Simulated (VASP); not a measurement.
Be, 2 atoms in the cell. The structure is hexagonal, space group P6_3/mmc (No. 194). The conventional cell has a = 2.272 Å, b = 2.272 Å, c = 3.548 Å, α = 90.00°, β = 90.00°, γ = 120.00°. Within 2.9 Å of Be (site symmetry -6m2) lie 12 Be at 2.21 to 2.27 Å. 

```yaml
Program: VASP 6.6.1
Task: single point
Functional: BLYP
Potentials_or_basis: VASP PAW PBE potentials, release 64 (Be)
Cutoff: 520 eV
k_mesh: 16 × 16 × 9
Occupations: fermi-dirac, width 0.1 eV
Spin: non-collinear spin, zero start, spin-orbit coupling
Starting_moments: "[[0.0, 0.0, 0.0], [0.0, 0.0, 0.0]] μB"
Dipole_correction: no
Further_INCAR_settings: ALGO = Normal; EDIFF = 1e-06; NBANDS = 16
```

Potentials or basis: VASP PAW PBE potentials, release 64 (Be).

Command:

```console
$ cat potpaw_PBE.64/Be/POTCAR > POTCAR
$ mpirun -np 1 vasp_ncl > vasp.out
```

Hardware: 1 thread of Intel Xeon 8481C, with other jobs on the host.

How long does it take, and how much memory?

Wall time 60 s on 1 thread of Intel Xeon 8481C (shared host), peak memory 0.19 GiB. Counts: scf iterations 11, k points 150.
